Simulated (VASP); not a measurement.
# TePtS in VASP: notebook

The runs below take TePtS through single point, with HSE06.

Program: VASP 6.6.1. These are calculated values, not measurements. Logs are shortened: lines on timing, memory, paths and dates and some standing lists are left out, and cuts for length are marked.

**1. The cell of the first run**

The cell holds a slab with vacuum, 3 atoms: a = 3.958 Å, b = 3.958 Å, c = 30.576 Å, α = 90.00°, β = 90.00°, γ = 120.00°.

**2. Single point, HSE06 (strain +2.5%)**

Input file POSCAR:

```
TePtS
1.0
    3.9584753179      0.0000000000      0.0000000000
   -1.9792376589      3.4281401856      0.0000000000
    0.0000000000      0.0000000000     30.5757022432
Pt S Te
1 1 1
Direct
    0.3333333333      0.6666666667      0.2936470888
    0.6666666667      0.3333333333      0.3364156201
    0.6666666667      0.3333333333      0.2529914164
```

Input file INCAR.step1:

```
SYSTEM = TePtS
  PREC = Accurate
  ENCUT = 520
  EDIFF = 1E-5
  ISMEAR = 0
  SIGMA = 0.01
  LREAL = .False.
  LASPH = .True.
  NELM = 60
  ALGO = Normal
  ISIF = 2
  LWAVE = .True.
  LCHARG = .False.
  LDIPOL = .True.
  IDIPOL = 3
  DIPOL = 0.5 0.5 0.294
  GGA = PE
  NBANDS = 18
```

Input file INCAR.step2:

```
SYSTEM = TePtS
  PREC = Accurate
  ENCUT = 520
  EDIFF = 1E-6
  ISMEAR = 0
  SIGMA = 0.01
  LREAL = .False.
  LASPH = .True.
  NELM = 60
  ALGO = Normal
  ISIF = 2
  LWAVE = .False.
  LCHARG = .False.
  LDIPOL = .True.
  IDIPOL = 3
  DIPOL = 0.5 0.5 0.294
  GGA = PE
  LHFCALC = .True.
  HFSCREEN = 0.2079
  PRECFOCK = Normal
  ISTART = 1
  NBANDS = 18
```

Input file KPOINTS:

```
Automatic mesh
0
Gamma
  6 6 1
  0 0 0
```

Potentials or basis: VASP PAW PBE potentials, release 64 (Pt, S, Te).

The run is started by

```
$ cat potpaw_PBE.64/Pt/POTCAR potpaw_PBE.64/S/POTCAR potpaw_PBE.64/Te/POTCAR > POTCAR
$ cp INCAR.step1 INCAR
$ mpirun -np 1 vasp_std > vasp.out
$ cp INCAR.step2 INCAR
$ mpirun -np 1 vasp_std > vasp.out
```

OUTCAR:

```text
SYSTEM = TePtS
   PREC = Accurate
   ENCUT = 520
   EDIFF = 1E-6
   ISMEAR = 0
   LREAL = .False.
   LASPH = .True.
   NELM = 60
   ISIF = 2
   GGA = PE
   LHFCALC = .True.
   HFSCREEN = 0.2079
   PRECFOCK = Normal
   ISTART = 1

 ion  position               nearest neighbor table
   1  0.333  0.667  0.294-   3 2.60   3 2.60   3 2.60   2 2.63   2 2.63   2 2.63
   2  0.667  0.333  0.336-   3 2.55   1 2.63   1 2.63   1 2.63
   3  0.667  0.333  0.253-   2 2.55   1 2.60   1 2.60   1 2.60

  LATTYP: Found a hexagonal cell.
 ALAT       =     3.9584753179
 C/A-ratio  =     7.7241108729

  Lattice vectors:

 A1 = (   3.9584753179,   0.0000000000,   0.0000000000)
 A2 = (  -1.9792376589,   3.4281401856,   0.0000000000)
 A3 = (   0.0000000000,   0.0000000000,  30.5757022432)

Analysis of symmetry for initial positions (statically):
=====================================================================
 Subroutine PRICEL returns:
 Original cell was already a primitive cell.

 Routine SETGRP: Setting up the symmetry group for a
 hexagonal supercell.

 Subroutine GETGRP returns: Found  6 space group operations
 (whereof  6 operations were pure point group operations)
 out of a pool of 24 trial point group operations.

The static configuration has the point symmetry C_3v.

Analysis of symmetry for dynamics (positions and initial velocities):
=====================================================================
 Subroutine PRICEL returns:
 Original cell was already a primitive cell.

 Routine SETGRP: Setting up the symmetry group for a
 hexagonal supercell.

 Subroutine GETGRP returns: Found  6 space group operations
 (whereof  6 operations were pure point group operations)
 out of a pool of 24 trial point group operations.

The dynamic configuration has the point symmetry C_3v.

 Subroutine INISYM returns: Found  6 space group operations
 (whereof  6 operations are pure point group operations),
 and found     1 'primitive' translations

----------------------------------------------------------------------------------------

                                     Primitive cell

  volume of cell :     414.9186

  direct lattice vectors                    reciprocal lattice vectors
     3.958475318  0.000000000  0.000000000     0.252622517  0.145851678  0.000000000
    -1.979237659  3.428140186  0.000000000     0.000000000  0.291703357  0.000000000
     0.000000000  0.000000000 30.575702243     0.000000000  0.000000000  0.032705708

  length of vectors
     3.958475318  3.958475318 30.575702243     0.291703357  0.291703357  0.032705708

  position of ions in fractional coordinates (direct lattice)
     0.333333333  0.666666667  0.293647089
     0.666666667  0.333333333  0.336415620
     0.666666667  0.333333333  0.252991416

  ion indices of the primitive-cell ions
   primitive index   ion index
                 1           1
                 2           2
                 3           3

----------------------------------------------------------------------------------------

 KPOINTS: Automatic mesh

Automatic generation of k-mesh.
 Grid dimensions read from file:
 generate k-points for:    6    6    1

 Generating k-lattice:

  Cartesian coordinates                     Fractional coordinates (reciprocal lattice)
     0.042103753  0.024308613  0.000000000     0.166666667 -0.000000000  0.000000000
     0.000000000  0.048617226  0.000000000     0.000000000  0.166666667  0.000000000
     0.000000000  0.000000000  0.032705708     0.000000000  0.000000000  1.000000000

  Length of vectors
     0.048617226  0.048617226  0.032705708

  Shift w.r.t. Gamma in fractional coordinates (k-lattice)
     0.000000000  0.000000000  0.000000000

 Subroutine IBZKPT returns following result:
 ===========================================

 Found      7 irreducible k-points:

 Following reciprocal coordinates:
            Coordinates               Weight
  0.000000  0.000000  0.000000      1.000000
  0.166667 -0.000000  0.000000      6.000000
  0.333333 -0.000000  0.000000      6.000000
  0.500000 -0.000000  0.000000      3.000000
  0.166667  0.166667  0.000000      6.000000
  0.333333  0.166667  0.000000     12.000000
  0.333333  0.333333  0.000000      2.000000
   k-points           NKPTS =      7   k-points in BZ     NKDIM =     36   number of bands    NBANDS=     18
   number of dos      NEDOS =    301   number of ions     NIONS =      3
   total plane-waves  NPLWV = 216000
   dimension x,y,z NGX =    30 NGY =   30 NGZ =  240
   dimension x,y,z NGXF=    60 NGYF=   60 NGZF=  480
   ions per type =               1   1   1
   NGX,Y,Z   is equivalent  to a cutoff of  12.60, 12.60, 13.05 a.u.
   NGXF,Y,Z  is equivalent  to a cutoff of  25.20, 25.20, 26.10 a.u.
 SYSTEM =  TePtS
   PREC   = accura    normal or accurate (medium, high low for compatibility)
   ISTART =      1    job   : 0-new  1-cont  2-samecut
   ICHARG =      0    charge: 1-file 2-atom 10-const
   ISPIN  =      1    spin polarized calculation?
   LNONCOLLINEAR =      F non collinear calculations
   LSORBIT =      F    spin-orbit coupling
   LASPH  =      T    aspherical Exc in radial PAW
   ENCUT  =  520.0 eV  38.22 Ry    6.18 a.u.   7.36  7.36 56.85*2*pi/ulx,y,z
   NELM   =     60;   NELMIN=  2; NELMDL=  0     # of ELM steps
   EDIFF  = 0.1E-05   stopping-criterion for ELM
   LREAL  =      F    real-space projection
   EDIFFG = 0.1E-04   stopping-criterion for IOM
   NSW    =      0    number of steps for IOM
   IBRION =     -1    ionic relax: 0-MD 1-quasi-New 2-CG
   NFREE  =      0    steps in history (QN), initial steepest desc. (CG)
   ISIF   =      2    stress and relaxation
   ISYM   =      3    0-nonsym 1-usesym 2-fastsym
   POTIM  = 0.5000    time-step for ionic-motion
   TEBEG  =    0.0;   TEEND  =   0.0 temperature during run
   PSTRESS=    0.0 pullay stress
   NELECT =      22.0000    total number of electrons
   NUPDOWN=      -1.0000    fix difference up-down
   EMIN   =  10.00;   EMAX   =-10.00  energy-range for DOS
   EFERMI =   0.00;   METHOD = LEGACY
   ISMEAR =     0;   SIGMA  =   0.01  broadening in eV -4-tet -1-fermi 0-gaus
   EFERMI_NEDOS =   21; number of points for ismear=-14 and -15
   IALGO  =     38    algorithm
   IMIX   =      1    mixing-type and parameters
     AMIX     =   0.40;   BMIX     =  1.00
     AMIX_MAG =   1.60;   BMIX_MAG =  1.00
  volume/ion in A,a.u.               =     138.31       933.34
  Fermi-wavevector in a.u.,A,eV,Ry     =   0.615028  1.162234  5.146529  0.378259
  Thomas-Fermi vector in A             =   1.672250
   LORBIT       =      0    0 simple, 1 ext, 2 COOP (PROOUT), +10 PAW based schemes
   GGA     = PE    functional components
   LHFCALC =     T    Hartree Fock is set to
   PRECFOCK=normal    Normal, Fast or Accurate (Low or Medium for compatibility)
   ENCUT4O =  -1.0   cutoff for four orbital integrals eV
   NKREDX  =     1    reduce k-point grid by
   NKREDY  =     1    reduce k-point grid by
   NKREDZ  =     1    reduce k-point grid by
   AEXX    =    0.2500 exact exchange contribution
   HFSCREEN=    0.2079 screening length (either q_TF or 0.3 A-1)
   HFSCREENC=   0.2079 screening length for correlation (either q_TF or 0.3 A-1)
   ENCUTFOCK=  -1.0 apply spherical cutoff to Coloumb kernel
   IVDW    =     0    specifies the selected vdW correction
   LEPSILON=     F    determine dielectric tensor
   LRPA    =     F    only Hartree local field effects (RPA)
 non-spin polarized calculation
 Gauss-broadening in eV      SIGMA  =   0.01
  energy-cutoff  :      520.00
  volume of cell :      414.92
 maximum number of plane-waves:     11231
 NGX is ok and might be reduce to    30
  NGX = 24; NGY = 24; NGZ =180

 number of electron      22.0000002 magnetization

 dipolmoment           0.000000      0.000000      0.127212 electrons x Angstroem

 Free energy of the ion-electron system (eV)
  ---------------------------------------------------
  ext. energy  EPLUGINS =         0.00000000
  ---------------------------------------------------
  free energy    TOTEN  =       -15.92731868 eV

  energy without entropy =      -15.92731868  energy(sigma->0) =      -15.92731868

 E-fermi :  -2.6944     XC(G=0):  -1.9012

 val. band max:       -2.7755147647   @ k =   0.0000   0.0000   0.0000
 cond. band min:      -1.8024851231   @ k =   0.1667  -0.0000   0.0000
 fundamental gap:      0.9730296417
 Fermi energy:        -2.6944483048

 k-point     1 :       0.0000    0.0000    0.0000
  band No.  band energies     occupation
      1     -18.8834      2.00000
      2     -15.6287      2.00000
      3      -9.3208      2.00000
      4      -8.8901      2.00000
      5      -8.8901      2.00000
      6      -7.3400      2.00000
      7      -7.3400      2.00000
      8      -5.3508      2.00000
      9      -2.9773      2.00000
     10      -2.9773      2.00000
     11      -2.7755      2.00000
     12      -1.1513      0.00000
     13      -1.1513      0.00000
     14      -0.4333      0.00000
     15       0.7045      0.00000
     16       1.2343      0.00000
     17       1.9916      0.00000
     18       2.3465      0.00000

 k-point     2 :       0.1667   -0.0000    0.0000
  band No.  band energies     occupation
      1     -18.6991      2.00000
      2     -15.5434      2.00000
      3      -9.3139      2.00000
      4      -8.9471      2.00000
      5      -8.6650      2.00000
      6      -7.5328      2.00000
      7      -7.3945      2.00000
      8      -5.6791      2.00000
      9      -3.8026      2.00000
     10      -3.3253      2.00000
     11      -3.0957      2.00000
     12      -1.8025      0.00000
     13      -1.2695      0.00000
     14       0.7089      0.00000
     15       1.1054      0.00000
     16       1.5794      0.00000
     17       2.3074      0.00000
     18       2.7532      0.00000

 k-point     3 :       0.3333   -0.0000    0.0000
  band No.  band energies     occupation
      1     -18.3004      2.00000
      2     -15.3423      2.00000
      3      -9.7910      2.00000
      4      -8.4967      2.00000
      5      -8.1431      2.00000
      6      -7.8067      2.00000
      7      -7.5013      2.00000
      8      -6.4235      2.00000
      9      -5.0016      2.00000
     10      -4.3867      2.00000
     11      -4.2836      2.00000
     12      -1.1219      0.00000
     13      -1.0633      0.00000
     14       1.1870      0.00000
     15       1.9691      0.00000
     16       2.5124      0.00000
     17       3.0415      0.00000
     18       3.5960      0.00000

 k-point     4 :       0.5000   -0.0000    0.0000
  band No.  band energies     occupation
      1     -18.0839      2.00000
      2     -15.2184      2.00000
      3     -10.0577      2.00000
      4      -8.3475      2.00000
      5      -8.1051      2.00000
      6      -7.5534      2.00000
      7      -7.5117      2.00000
      8      -6.4873      2.00000
      9      -5.8039      2.00000
     10      -5.0694      2.00000
     11      -4.7444      2.00000
     12      -0.9067      0.00000
     13      -0.5532      0.00000
     14       0.9043      0.00000
     15       2.5958      0.00000
     16       3.6345      0.00000
     17       3.8127      0.00000
     18       4.0492      0.00000

 k-point     5 :       0.1667    0.1667    0.0000
  band No.  band energies     occupation
      1     -18.4051      2.00000
      2     -15.3973      2.00000
      3      -9.5870      2.00000
      4      -8.7007      2.00000
      5      -8.2623      2.00000
      6      -7.9218      2.00000
      7      -7.2666      2.00000
      8      -6.2473      2.00000
      9      -4.7984      2.00000
     10      -4.1393      2.00000
     11      -3.9896      2.00000
     12      -1.6945      0.00000
     13      -1.0117      0.00000
     14       1.6188      0.00000
     15       2.0300      0.00000
     16       2.2021      0.00000
     17       2.8780      0.00000
     18       3.3859      0.00000

 k-point     6 :       0.3333    0.1667    0.0000
  band No.  band energies     occupation
      1     -18.0888      2.00000
      2     -15.2191      2.00000
      3      -9.8148      2.00000
      4      -8.5511      2.00000
      5      -8.3101      2.00000
      6      -7.5986      2.00000
      7      -7.0090      2.00000
      8      -6.6539      2.00000
      9      -6.1655      2.00000
     10      -4.8916      2.00000
     11      -4.7913      2.00000
     12      -1.4427      0.00000
     13      -0.4938      0.00000
     14       1.7704      0.00000
     15       2.9010      0.00000
     16       3.4316      0.00000
     17       3.7567      0.00000
     18       4.1207      0.00000

 k-point     7 :       0.3333    0.3333    0.0000
  band No.  band energies     occupation
      1     -17.9827      2.00000
      2     -15.1504      2.00000
      3      -9.4960      2.00000
      4      -8.9967      2.00000
      5      -8.1086      2.00000
      6      -7.7782      2.00000
      7      -6.9873      2.00000
      8      -6.7555      2.00000
      9      -5.8933      2.00000
     10      -5.8315      2.00000
     11      -4.8954      2.00000
     12      -1.6154      0.00000
     13      -0.2695      0.00000
     14       2.3606      0.00000
     15       2.6667      0.00000
     16       4.4203      0.00000
     17       4.6462      0.00000
     18       4.9035      0.00000

------------------------ aborting loop because EDIFF is reached ----------------------------------------

 vacuum level on the upper side and lower side of the slab       (xc-potential included)         0.716        -0.961

  FORCE on cell =-STRESS in cart. coord.  units (eV):
  Direction    XX          YY          ZZ          XY          YZ          ZX
  --------------------------------------------------------------------------------------
  -------------------------------------------------------------------------------------
  Total       -1.5619245     -1.5619245     -1.0143395     -0.0000000      0.0000000      0.0000000
  in kB       -6.0312547     -6.0312547     -3.9167961     -0.0000000      0.0000000      0.0000000
  external PRESSURE =      -5.3264351 kB  Pullay stress =       0.0000000 kB

 VOLUME and BASIS-vectors are now :
 -----------------------------------------------------------------------------
  energy-cutoff  :      520.00
  volume of cell :      414.92
      direct lattice vectors                 reciprocal lattice vectors
     3.958475318  0.000000000  0.000000000     0.252622517  0.145851678  0.000000000
    -1.979237659  3.428140186  0.000000000     0.000000000  0.291703357  0.000000000
     0.000000000  0.000000000 30.575702243     0.000000000  0.000000000  0.032705708

 POSITION                                       TOTAL-FORCE (eV/Angst)
 -----------------------------------------------------------------------------------
     -0.00000      2.28543      8.97847         0.000000      0.000000      0.201864
      1.97924      1.14271     10.28614        -0.000000      0.000000     -0.499544
      1.97924      1.14271      7.73539         0.000000      0.000000      0.297680
 -----------------------------------------------------------------------------------
    total drift:                               -0.000000      0.000000     -0.000577

  FREE ENERGIE OF THE ION-ELECTRON SYSTEM (eV)
  ---------------------------------------------------
  free  energy   TOTEN  =       -15.9273186796 eV

  energy  without entropy=      -15.9273186796  energy(sigma->0) =      -15.92731868

 vacuum level on the upper side and lower side of the slab         2.602         0.896
```

It took 28 min on 1 thread of AMD EPYC 7R13 (Zen 3), shared host; peak memory 0.71 GiB.

What came out:

| Quantity | Value |
| --- | --- |
| Free energy | -15.9273 eV |
| Largest force | 0.500 eV/Å |
| Band gap on the k mesh | 0.97 eV (least direct gap 1.29 eV) |

Forces on the atoms (eV/Å):
```
Pt   0.000  0.000  0.202
S    0.000  0.000 -0.500
Te   0.000  0.000  0.298
```

Caveat: the cell differs from its parent crystal (strain +2.5%); the PAW data sets were made with another functional, which shifts forces and pressure a little; spin-orbit coupling is left out, which moves the levels of the heavy elements.

**3. Single point, HSE06 (strain +1.0%)**

Input file POSCAR:

```
TePtS
1.0
    3.9005464108      0.0000000000      0.0000000000
   -1.9502732054      3.3779722804      0.0000000000
    0.0000000000      0.0000000000     30.5757022432
Pt S Te
1 1 1
Direct
    0.3333333333      0.6666666667      0.2939197882
    0.6666666667      0.3333333333      0.3371442151
    0.6666666667      0.3333333333      0.2519901219
```

Input file INCAR.step1:

```
SYSTEM = TePtS
  ALGO = Normal
  DIPOL = 0.5 0.5 0.294
  EDIFF = 1E-5
  ENCUT = 520
  GGA = PE
  IDIPOL = 3
  ISIF = 2
  ISMEAR = 0
  LASPH = .TRUE.
  LCHARG = .FALSE.
  LDIPOL = .TRUE.
  LREAL = .FALSE.
  LWAVE = .TRUE.
  NBANDS = 18
  NELM = 60
  PREC = Accurate
  SIGMA = 0.01
```

Input file INCAR.step2:

```
SYSTEM = TePtS
  ALGO = Normal
  DIPOL = 0.5 0.5 0.294
  EDIFF = 1E-7
  ENCUT = 520
  GGA = PE
  HFSCREEN = 0.2079
  IDIPOL = 3
  ISIF = 2
  ISMEAR = 0
  ISTART = 1
  LASPH = .TRUE.
  LCHARG = .FALSE.
  LDIPOL = .TRUE.
  LHFCALC = .TRUE.
  LREAL = .FALSE.
  LWAVE = .FALSE.
  NBANDS = 18
  NELM = 60
  PREC = Accurate
  PRECFOCK = Normal
  SIGMA = 0.01
```

Input file KPOINTS:

```
k-points
0
G
  6 6 1
  0 0 0
```

Potentials or basis: VASP PAW PBE potentials, release 64 (Pt, S, Te).

The run is started by

```
$ cat potpaw_PBE.64/Pt/POTCAR potpaw_PBE.64/S/POTCAR potpaw_PBE.64/Te/POTCAR > POTCAR
$ cp INCAR.step1 INCAR
$ mpirun -np 1 vasp_std > vasp.out
$ cp INCAR.step2 INCAR
$ mpirun -np 1 vasp_std > vasp.out
```

Run time: 63 min. Hardware: 1 thread of Intel Xeon 8259CL, shared host; peak memory 0.74 GiB.

The run converged. Its results:

```yaml
Free_energy: -15.9462 eV
Largest_force: 0.496 eV/Å
Band_gap_on_the_k_mesh: 0.97 eV (least direct gap 1.28 eV)
```

Forces in eV/Å, atoms in the order of the input:
```
Pt   0.000  0.000  0.195
S    0.000  0.000 -0.496
Te   0.000  0.000  0.300
```

Levels at points of the mesh, in eV from the valence-band top:
```
           k point  band 9  band 10  band 11  band 12  band 13  band 14
(0.00, 0.00, 0.00)   -0.11     0.00     0.00     1.78     1.78     2.65
(0.50, 0.00, 0.00)   -2.91    -2.16    -2.01     2.03     2.26     3.78
```

Caveat: the cell differs from its parent crystal (strain +1.0%); the PAW data sets were made with another functional, which shifts forces and pressure a little; spin-orbit coupling is left out, which moves the levels of the heavy elements.
